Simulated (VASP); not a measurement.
## KTaO3: single point with PBE+D3(BJ)

KTaO3:

```xyz
5
Lattice="3.9883 0.0000 0.0000 0.0000 3.9883 0.0000 0.0000 0.0000 3.9883" Properties=species:S:1:pos:R:3 pbc="T T T"
K     1.9942    1.9942    1.9942
Ta    0.0000    0.0000    0.0000
O     1.9942    0.0000    0.0000
O     0.0000    1.9942    0.0000
O     0.0000    0.0000    1.9942
```

```json
{"Program": "VASP 6.6.1", "Task": "single point", "Functional": "PBE", "Dispersion": "D3(BJ)", "Potentials or basis": "VASP PAW PBE potentials, release 64 (K_sv, Ta_pv, O)", "Cutoff": "600 eV", "k mesh": "5 × 5 × 5", "Occupations": "gaussian, width 0.01 eV", "Spin": "no spin polarisation"}
```

| Item | Value |
| --- | --- |
| Pressure | 2.8 GPa |
| Band gap on the k mesh | 2.28 eV (least direct gap 2.79 eV) |
| Dispersion energy per atom | -0.236 eV |

Levels at points of the mesh, in eV from the valence-band top:
| k point | band 17 | band 18 | band 19 | band 20 | band 21 | band 22 |
| --- | --- | --- | --- | --- | --- | --- |
| (0.00, 0.00, 0.00) | -0.51 | -0.51 | -0.51 | 2.28 | 2.28 | 2.28 |

Wall time 22 s on 1 thread of Intel Xeon 8481C, on a shared host, peak memory 0.19 GiB.

Caveat: spin-orbit coupling is left out, which moves the levels of the heavy elements; an odd mesh through Γ misses points on the zone boundary, where band edges can lie. Expect the measured gap to be larger: semilocal functionals such as PBE lack the derivative discontinuity.
